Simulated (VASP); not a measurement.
# Sc2Ga4S (P-4m2) in VASP: further runs

Runs on Sc2Ga4S. Level: PBE. Tasks: single point.

Everything below comes from runs of VASP 6.6.1. Logs are shortened: lines on timing, memory, paths and dates and some standing lists are left out, and cuts for length are marked.

## 1. The cell of the first run

It takes space group P-4m2 (No. 115, tetragonal). The conventional cell has a = 3.995 Å, b = 3.995 Å, c = 8.375 Å, α = 90.00°, β = 90.00°, γ = 90.00°. Sc (site symmetry 2mm) has 2 S at 2.68 Å and 8 Ga at 2.87 to 3.12 Å within 3.5 Å. Ga (site symmetry 2mm) has 4 Ga at 2.74 Å and 4 Sc at 2.87 Å and 2 S at 3.06 Å within 3.6 Å. Within 3.6 Å of Ga (site symmetry -4m2) lie 8 Ga at 2.74 to 2.83 Å and 4 Sc at 3.12 Å. Ga (site symmetry -4m2) has 8 Ga at 2.74 to 2.83 Å and 4 Sc at 3.12 Å within 3.6 Å. S (site symmetry -4m2) has 4 Sc at 2.68 Å and 4 Ga at 3.06 Å within 3.5 Å.

The cell was generated, and may not be a known phase.

## 2. Single point, PBE, collinear spin

INCAR

```
SYSTEM = Sc2Ga4S
PREC     = Accurate       ! precision mode
ENCUT    = 520            ! plane-wave cutoff, eV
EDIFF    = 1E-6           ! SCF threshold, eV
ISMEAR   = 0              ! smearing method
SIGMA    = 0.1            ! smearing width, eV
LREAL    = .False.        ! projectors in reciprocal space
LASPH    = .True.         ! aspherical terms in the spheres
NELM     = 150            ! most SCF steps
ALGO     = Normal         ! electronic algorithm
ISIF     = 2              ! what is computed and relaxed
LWAVE    = .False.        ! write WAVECAR
LCHARG   = .False.        ! write CHGCAR
ISPIN    = 2              ! spin polarisation
MAGMOM   = 1 1 0 0 0 0 0  ! initial moments
LORBIT   = 11             ! projections on sites
LMAXMIX  = 4              ! l up to which the mixer works
GGA      = PE             ! functional
NBANDS   = 53             ! bands
```

KPOINTS

```
Automatic mesh
0
Gamma
  4 4 2
  0 0 0
```

POSCAR

```
Sc2Ga4S
1.0
    3.9954528470      0.0000000000      0.0000000000
    0.0000000000      3.9954528470      0.0000000000
    0.0000000000      0.0000000000      8.3749027071
Sc Ga S
2 4 1
Direct
    0.5000000000      0.0000000000      0.7135843331
    0.0000000000      0.5000000000      0.2864156669
    0.5000000000      0.0000000000      0.2238985732
    0.0000000000      0.5000000000      0.7761014268
    0.5000000000      0.5000000000      0.0000000000
    0.0000000000      0.0000000000      0.0000000000
    0.5000000000      0.5000000000      0.5000000000
```

Potentials or basis: VASP PAW PBE potentials, release 64 (Sc_sv, Ga_d, S).

Run with:

```console
cat potpaw_PBE.64/Sc_sv/POTCAR potpaw_PBE.64/Ga_d/POTCAR potpaw_PBE.64/S/POTCAR > POTCAR
mpirun -np 1 vasp_std > vasp.out
```

OUTCAR:

```text
SYSTEM = Sc2Ga4S
   PREC = Accurate
   ENCUT = 520
   EDIFF = 1E-6
   ISMEAR = 0
   LREAL = .False.
   LASPH = .True.
   NELM = 150
   ISIF = 2
   ISPIN = 2
   LORBIT = 11
   GGA = PE

 ion  position               nearest neighbor table
   1  0.500  0.000  0.714-   7 2.68   7 2.68   4 2.87   4 2.87   4 2.87   4 2.87   5 3.12   6 3.12
                             6 3.12   5 3.12
   2  0.000  0.500  0.286-   7 2.68   7 2.68   3 2.87   3 2.87   3 2.87   3 2.87   5 3.12   5 3.12
                             6 3.12   6 3.12
   3  0.500  0.000  0.224-   5 2.74   6 2.74   5 2.74   6 2.74   2 2.87   2 2.87   2 2.87   2 2.87

   4  0.000  0.500  0.776-   5 2.74   6 2.74   6 2.74   5 2.74   1 2.87   1 2.87   1 2.87   1 2.87

   5  0.500  0.500  0.000-   3 2.74   4 2.74   3 2.74   4 2.74   6 2.83   6 2.83   6 2.83   6 2.83
                             2 3.12   1 3.12   2 3.12   1 3.12
   6  0.000  0.000  0.000-   3 2.74   4 2.74   4 2.74   3 2.74   5 2.83   5 2.83   5 2.83   5 2.83
                             1 3.12   2 3.12   2 3.12   1 3.12
   7  0.500  0.500  0.500-   1 2.68   2 2.68   1 2.68   2 2.68

  LATTYP: Found a simple tetragonal cell.
 ALAT       =     3.9954528470
 C/A-ratio  =     2.0961085083

  Lattice vectors:

 A1 = (   3.9954528470,   0.0000000000,   0.0000000000)
 A2 = (   0.0000000000,   3.9954528470,   0.0000000000)
 A3 = (   0.0000000000,   0.0000000000,   8.3749027071)

Analysis of symmetry for initial positions (statically):
=====================================================================
 Subroutine PRICEL returns:
 Original cell was already a primitive cell.

 Routine SETGRP: Setting up the symmetry group for a
 simple tetragonal supercell.

 Subroutine GETGRP returns: Found  8 space group operations
 (whereof  8 operations were pure point group operations)
 out of a pool of 16 trial point group operations.

The static configuration has the point symmetry D_2d.

Analysis of symmetry for dynamics (positions and initial velocities):
=====================================================================
 Subroutine PRICEL returns:
 Original cell was already a primitive cell.

 Routine SETGRP: Setting up the symmetry group for a
 simple tetragonal supercell.

 Subroutine GETGRP returns: Found  8 space group operations
 (whereof  8 operations were pure point group operations)
 out of a pool of 16 trial point group operations.

The dynamic configuration has the point symmetry D_2d.

Analysis of structural, dynamic, and magnetic symmetry:
=====================================================================
 Subroutine PRICEL returns:
 Original cell was already a primitive cell.

 Routine SETGRP: Setting up the symmetry group for a
 simple tetragonal supercell.

 Subroutine GETGRP returns: Found  8 space group operations
 (whereof  8 operations were pure point group operations)
 out of a pool of 16 trial point group operations.

The overall configuration has the point symmetry D_2d.

 Subroutine INISYM returns: Found  8 space group operations
 (whereof  8 operations are pure point group operations),
 and found     1 'primitive' translations

----------------------------------------------------------------------------------------

                                     Primitive cell

  volume of cell :     133.6940

  direct lattice vectors                    reciprocal lattice vectors
     3.995452847  0.000000000  0.000000000     0.250284521  0.000000000  0.000000000
     0.000000000  3.995452847  0.000000000     0.000000000  0.250284521  0.000000000
     0.000000000  0.000000000  8.374902707     0.000000000  0.000000000  0.119404372

  length of vectors
     3.995452847  3.995452847  8.374902707     0.250284521  0.250284521  0.119404372

  position of ions in fractional coordinates (direct lattice)
     0.500000000  0.000000000  0.713584333
     0.000000000  0.500000000  0.286415667
     0.500000000  0.000000000  0.223898573
     0.000000000  0.500000000  0.776101427
     0.500000000  0.500000000  0.000000000
     0.000000000  0.000000000  0.000000000
     0.500000000  0.500000000  0.500000000

  ion indices of the primitive-cell ions
   primitive index   ion index
                 1           1
                 2           2
                 3           3
                 4           4
                 5           5
[... 45 lines left out ...]
   total plane-waves  NPLWV =  57600
   dimension x,y,z NGX =    30 NGY =   30 NGZ =   64
   dimension x,y,z NGXF=    60 NGYF=   60 NGZF=  128
   ions per type =               2   4   1
   NGX,Y,Z   is equivalent  to a cutoff of  12.48, 12.48, 12.70 a.u.
   NGXF,Y,Z  is equivalent  to a cutoff of  24.97, 24.97, 25.41 a.u.
 SYSTEM =  Sc2Ga4S
   PREC   = accura    normal or accurate (medium, high low for compatibility)
   ISTART =      0    job   : 0-new  1-cont  2-samecut
   ICHARG =      2    charge: 1-file 2-atom 10-const
   ISPIN  =      2    spin polarized calculation?
   LNONCOLLINEAR =      F non collinear calculations
   LSORBIT =      F    spin-orbit coupling
   LASPH  =      T    aspherical Exc in radial PAW
   ENCUT  =  520.0 eV  38.22 Ry    6.18 a.u.   7.43  7.43 15.57*2*pi/ulx,y,z
   NELM   =    150;   NELMIN=  2; NELMDL= -5     # of ELM steps
   EDIFF  = 0.1E-05   stopping-criterion for ELM
   LREAL  =      F    real-space projection
   EDIFFG = 0.1E-04   stopping-criterion for IOM
   NSW    =      0    number of steps for IOM
   IBRION =     -1    ionic relax: 0-MD 1-quasi-New 2-CG
   NFREE  =      0    steps in history (QN), initial steepest desc. (CG)
   ISIF   =      2    stress and relaxation
   ISYM   =      2    0-nonsym 1-usesym 2-fastsym
   POTIM  = 0.5000    time-step for ionic-motion
   TEBEG  =    0.0;   TEEND  =   0.0 temperature during run
   PSTRESS=    0.0 pullay stress
   NELECT =      80.0000    total number of electrons
   NUPDOWN=      -1.0000    fix difference up-down
   EMIN   =  10.00;   EMAX   =-10.00  energy-range for DOS
   EFERMI =   0.00;   METHOD = LEGACY
   ISMEAR =     0;   SIGMA  =   0.10  broadening in eV -4-tet -1-fermi 0-gaus
   EFERMI_NEDOS =   21; number of points for ismear=-14 and -15
   IALGO  =     38    algorithm
   IMIX   =      4    mixing-type and parameters
     AMIX     =   0.40;   BMIX     =  1.00
     AMIX_MAG =   1.60;   BMIX_MAG =  1.00
  volume/ion in A,a.u.               =      19.10       128.89
  Fermi-wavevector in a.u.,A,eV,Ry     =   1.379540  2.606952 25.893656  1.903130
  Thomas-Fermi vector in A             =   2.504500
   LORBIT       =     11    0 simple, 1 ext, 2 COOP (PROOUT), +10 PAW based schemes
   GGA     = PE    functional components
   LHFCALC =     F    Hartree Fock is set to
   AEXX    =    0.0000 exact exchange contribution
   IVDW    =     0    specifies the selected vdW correction
   LEPSILON=     F    determine dielectric tensor
   LRPA    =     F    only Hartree local field effects (RPA)
 spin polarized calculation
 Gauss-broadening in eV      SIGMA  =   0.10
  energy-cutoff  :      520.00
  volume of cell :      133.69
 maximum number of plane-waves:      3648
 NGX is ok and might be reduce to    30

 number of electron      80.0000004 magnetization       0.0009288

 Free energy of the ion-electron system (eV)
  ---------------------------------------------------
  ext. energy  EPLUGINS =         0.00000000
  ---------------------------------------------------
  free energy    TOTEN  =       -32.40366142 eV

  energy without entropy =      -32.38125263  energy(sigma->0) =      -32.39245702

 E-fermi :   5.7735     XC(G=0): -10.7029

 val. band max:        5.7410933902   @ k =   0.2500   0.0000   0.0000
 cond. band min:       5.7999814227   @ k =   0.5000   0.0000   0.5000
 fundamental gap:      0.0588880325
 Fermi energy:         5.7734964034

 spin component 1

 k-point     1 :       0.0000    0.0000    0.0000
  band No.  band energies     occupation
      1     -44.2248      1.00000
      2     -44.2243      1.00000
      3     -22.9348      1.00000
      4     -22.9219      1.00000
      5     -22.8377      1.00000
      6     -22.8377      1.00000
[... 649 lines left out ...]
     51       8.7456      0.00000
     52       9.6796      0.00000
 Fermi energy:         5.7734964034

 spin component 2

 k-point     1 :       0.0000    0.0000    0.0000
  band No.  band energies     occupation
      1     -44.2247      1.00000
      2     -44.2242      1.00000
      3     -22.9347      1.00000
      4     -22.9218      1.00000
      5     -22.8375      1.00000
      6     -22.8375      1.00000
[... 649 lines left out ...]
     51       8.7457      0.00000
     52       9.6798      0.00000
 [bands above 52 left out]

------------------------ aborting loop because EDIFF is reached ----------------------------------------

  FORCE on cell =-STRESS in cart. coord.  units (eV):
  Direction    XX          YY          ZZ          XY          YZ          ZX
  --------------------------------------------------------------------------------------
  -------------------------------------------------------------------------------------
  Total        0.0930554      0.0930554     -0.0856411      0.0000000      0.0000000      0.0000000
  in kB        1.1151680      1.1151680     -1.0263161      0.0000000      0.0000000      0.0000000
  external PRESSURE =       0.4013399 kB  Pullay stress =       0.0000000 kB

 VOLUME and BASIS-vectors are now :
 -----------------------------------------------------------------------------
  energy-cutoff  :      520.00
  volume of cell :      133.69
      direct lattice vectors                 reciprocal lattice vectors
     3.995452847  0.000000000  0.000000000     0.250284521  0.000000000  0.000000000
     0.000000000  3.995452847  0.000000000     0.000000000  0.250284521  0.000000000
     0.000000000  0.000000000  8.374902707     0.000000000  0.000000000  0.119404372

 POSITION                                       TOTAL-FORCE (eV/Angst)
 -----------------------------------------------------------------------------------
      1.99773      0.00000      5.97620        -0.000000      0.000000     -0.004964
      0.00000      1.99773      2.39870         0.000000      0.000000      0.004964
      1.99773      0.00000      1.87513         0.000000      0.000000      0.031776
      0.00000      1.99773      6.49977         0.000000      0.000000     -0.031776
      1.99773      1.99773      0.00000         0.000000     -0.000000      0.000000
      0.00000      0.00000      0.00000        -0.000000      0.000000      0.000000
      1.99773      1.99773      4.18745         0.000000      0.000000      0.000000
 -----------------------------------------------------------------------------------
    total drift:                                0.000000      0.000000      0.000000

  FREE ENERGIE OF THE ION-ELECTRON SYSTEM (eV)
  ---------------------------------------------------
  free  energy   TOTEN  =       -32.4036614160 eV

  energy  without entropy=      -32.3812526255  energy(sigma->0) =      -32.39245702

 total charge

# of ion       s       p       d       tot
------------------------------------------
    1        2.163   6.106   1.097   9.366
    2        2.163   6.106   1.097   9.366
    3        1.016   0.705   9.955  11.676
    4        1.016   0.705   9.955  11.676
    5        0.902   0.772   9.965  11.639
    6        0.920   0.742   9.970  11.631
    7        1.338   2.371   0.000   3.708
--------------------------------------------------
tot          9.518  17.507  42.038  69.063

 magnetization (x)

# of ion       s       p       d       tot
------------------------------------------
    1        0.000   0.000   0.000   0.000
    2        0.000   0.000   0.000   0.000
    3       -0.000   0.000   0.000   0.000
    4       -0.000   0.000   0.000   0.000
    5       -0.000  -0.000   0.000  -0.000
    6       -0.000  -0.000   0.000  -0.000
    7       -0.000  -0.000   0.000  -0.000
--------------------------------------------------
tot         -0.000   0.000   0.000   0.000
```

Run time: 4.3 min. Hardware: 1 thread of Intel Xeon 8481C, shared host; peak memory 0.34 GiB.

Results:

| Quantity | Value |
| --- | --- |
| Free energy | -32.4037 eV |
| Pressure | 0.0 GPa |
| Largest force | 0.032 eV/Å |
| Band gap on the k mesh | zero (filled and empty bands overlap) |
| Net moment | 0.00 μB per cell |
| Valence electrons inside the program's atomic spheres | Sc 9.37; Ga 11.68, 11.64, 11.63 (each value once); S 3.71 |

Forces on the atoms (eV/Å):
```
Sc   0.000  0.000 -0.005
Sc   0.000  0.000  0.005
Ga   0.000  0.000  0.032
Ga   0.000  0.000 -0.032
Ga   0.000  0.000  0.000
Ga   0.000  0.000  0.000
S    0.000  0.000  0.000
```

Levels at points of the mesh, in eV from the Fermi level:
Spin up:
| k point | band 36 | band 37 | band 38 | band 39 | band 40 | band 41 | band 42 | band 43 | band 44 | band 45 |
| --- | --- | --- | --- | --- | --- | --- | --- | --- | --- | --- |
| (0.00, 0.00, 0.00) | -2.08 | -2.02 | -2.02 | -0.92 | 0.44 | 0.49 | 0.88 | 0.88 | 1.45 | 1.59 |
| (0.50, 0.00, 0.00) | -2.97 | -1.34 | -1.26 | -0.85 | -0.75 | 0.57 | 0.70 | 0.85 | 1.73 | 1.83 |
| (0.50, 0.50, 0.00) | -4.31 | -2.89 | -2.46 | -2.46 | -2.32 | -0.39 | 1.64 | 1.68 | 1.85 | 1.85 |
| (0.00, 0.00, 0.50) | -1.97 | -1.97 | -1.23 | -1.19 | -0.46 | 0.87 | 0.87 | 1.18 | 1.47 | 1.58 |
| (0.50, 0.00, 0.50) | -3.18 | -1.96 | -0.89 | -0.47 | 0.03 | 0.26 | 0.82 | 1.03 | 1.04 | 1.85 |
| (0.50, 0.50, 0.50) | -4.09 | -2.93 | -2.87 | -1.80 | -1.80 | -0.14 | 1.24 | 1.59 | 1.59 | 1.83 |
Spin down:
| k point | band 38 | band 39 | band 40 | band 41 | band 42 | band 43 |
| --- | --- | --- | --- | --- | --- | --- |
| (0.00, 0.00, 0.00) | -2.02 | -0.92 | 0.44 | 0.49 | 0.88 | 0.88 |
| (0.50, 0.00, 0.00) | -1.26 | -0.85 | -0.75 | 0.57 | 0.70 | 0.85 |
| (0.50, 0.50, 0.00) | -2.46 | -2.46 | -2.32 | -0.39 | 1.64 | 1.68 |
| (0.00, 0.00, 0.50) | -1.23 | -1.19 | -0.46 | 0.87 | 0.87 | 1.18 |
| (0.50, 0.00, 0.50) | -0.89 | -0.47 | 0.03 | 0.26 | 0.82 | 1.03 |
| (0.50, 0.50, 0.50) | -2.87 | -1.80 | -1.80 | -0.14 | 1.24 | 1.59 |

Caveat: the k points lie up to 0.39 Å⁻¹ apart, too coarse for converged energies and pressures of a metal.

(Continued in part 2 of 2.)

The gap in the log of VASP goes by the Fermi energy; the results here count the filled bands.